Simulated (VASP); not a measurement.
Hg: relaxation of cell and atoms with PBEsol

Hg:

```
Hg
1.0
     2.10712    1.21655    1.91922
    -2.10712    1.21655    1.91922
     0.00000   -2.43309    1.91922
Hg
1
Direct
  0.00000 0.00000 0.00000
```

| Property | Result |
| --- | --- |
| Program | VASP 6.6.1 |
| Task | relaxation of cell and atoms |
| Functional | PBEsol |
| Potentials or basis | VASP PAW PBE potentials, release 64 (Hg_sv_GW) |
| Cutoff | 550 eV |
| k mesh | 12 × 12 × 12 |
| Occupations | gaussian, width 0.1 eV |
| Spin | no spin polarisation |
| Dipole correction | no |
| Further INCAR settings | ALGO = Normal; EDIFF = 1e-07; IBRION = 2; EDIFFG = -0.005; NSW = 70; ISIF = 3 |

| Item | Value |
| --- | --- |
| Relaxed volume | 25.53 Å³/atom |
| Relaxed cell | a = 2.952 Å, b = 2.952 Å, c = 2.952 Å, α = 85.82°, β = 85.82°, γ = 85.82° |
| Space group after relaxing (to 0.1 Å) | R-3m (No. 166) |
| Energy gained by relaxing | 52.0 meV/atom |
| Ionic steps | 6 |
| Pressure after relaxing | 0.0 GPa |
| Band gap on the k mesh | zero (bands 10 and 11 overlap by 5.52 eV) |

Step by step:
| step | energy change (eV) | largest force (eV/Å) | pressure (GPa) | volume (Å³) |
| --- | --- | --- | --- | --- |
| 1 | 0.0000 | 0.0000 | -3.52 | 29.52 |
| 2 | -0.0445 | 0.0000 | -1.69 | 26.84 |
| 3 | -0.0516 | 0.0000 | 0.49 | 25.25 |
| 4 | -0.0520 | 0.0000 | -0.07 | 25.58 |
| 5 | -0.0520 | 0.0000 | 0.04 | 25.51 |
| 6 | -0.0520 | 0.0000 | 0.00 | 25.53 |

Final structure:
```cif
data_structure
_symmetry_space_group_name_H-M 'P 1'
_symmetry_Int_Tables_number 1
_cell_length_a 2.9522
_cell_length_b 2.9522
_cell_length_c 2.9522
_cell_angle_alpha 85.823
_cell_angle_beta 85.823
_cell_angle_gamma 85.823
_cell_volume 25.53
loop_
_atom_site_label
_atom_site_type_symbol
_atom_site_fract_x
_atom_site_fract_y
_atom_site_fract_z
_atom_site_occupancy
Hg1 Hg 0.00000 0.00000 0.00000 1
```

Levels at points of the mesh, in eV from the Fermi level:
| k point | band 8 | band 9 | band 10 | band 11 | band 12 | band 13 |
| --- | --- | --- | --- | --- | --- | --- |
| (0.00, 0.00, 0.00) | -5.87 | -5.87 | -5.83 | 10.26 | 10.29 | 10.29 |
| (0.50, 0.00, 0.00) | -6.50 | -5.80 | -2.60 | -1.93 | 13.23 | 13.36 |
| (0.50, 0.50, 0.00) | -6.41 | -5.19 | 0.92 | 0.99 | 2.03 | 7.64 |
| (0.50, 0.50, 0.50) | -5.15 | -5.15 | 3.59 | 4.99 | 5.56 | 5.56 |

Wall time 2.4 min on 1 thread of Intel(R) Xeon(R) Platinum 8488C (Sapphire Rapids), on a shared host, peak memory 0.24 GiB.

Caveat: the PAW data sets were made with another functional, which shifts forces and pressure a little; spin-orbit coupling is left out, which moves the levels of the heavy elements.
